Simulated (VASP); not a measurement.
A run of VASP 6.6.1 is set up as follows.

Contents of INCAR:

```
  PREC = Accurate
  ENCUT = 520
  EDIFF = 1E-7
  ISMEAR = -1
  SIGMA = 0.08
  LREAL = F
  LASPH = T
  NELM = 150
  ALGO = Normal
  ISIF = 2
  LWAVE = F
  LCHARG = F
  MAGMOM = 0 0 0
  LORBIT = 11
  LSORBIT = T
  GGA_COMPAT = F
  LORBMOM = T
  LMAXMIX = 4
  GGA = PE
  NBANDS = 18
```

Contents of KPOINTS:

```
Automatic mesh
0
Gamma
  12 12 12
```

File POSCAR:

```
Re
1.0
    2.5803325610      0.0000000000      0.0000000000
    0.0000000000      2.5803325610      0.0000000000
    0.0000000000      0.0000000000      2.5803325610
Re
1
Direct
    0.0000000000      0.0000000000      0.0000000000
```

Potentials or basis: VASP PAW PBE potentials, release 64 (Re).

The run is started by

```console
$ cat potpaw_PBE.64/Re/POTCAR > POTCAR
$ mpirun -np 1 vasp_ncl > vasp.out
```

Question: Predict the pressure.

Answer: -0.3 GPa.

Question: Predict the net moment.

Answer: 0.00 μB per cell.

Moments on the atoms (μB; x, y, z):
```
Re  0.00 0.00 0.00
```

Run time: the PBE single point with spin-orbit coupling behind this took 62 s of wall time on one MPI rank of Intel Xeon 8259CL. The host was shared, so the time is rough.
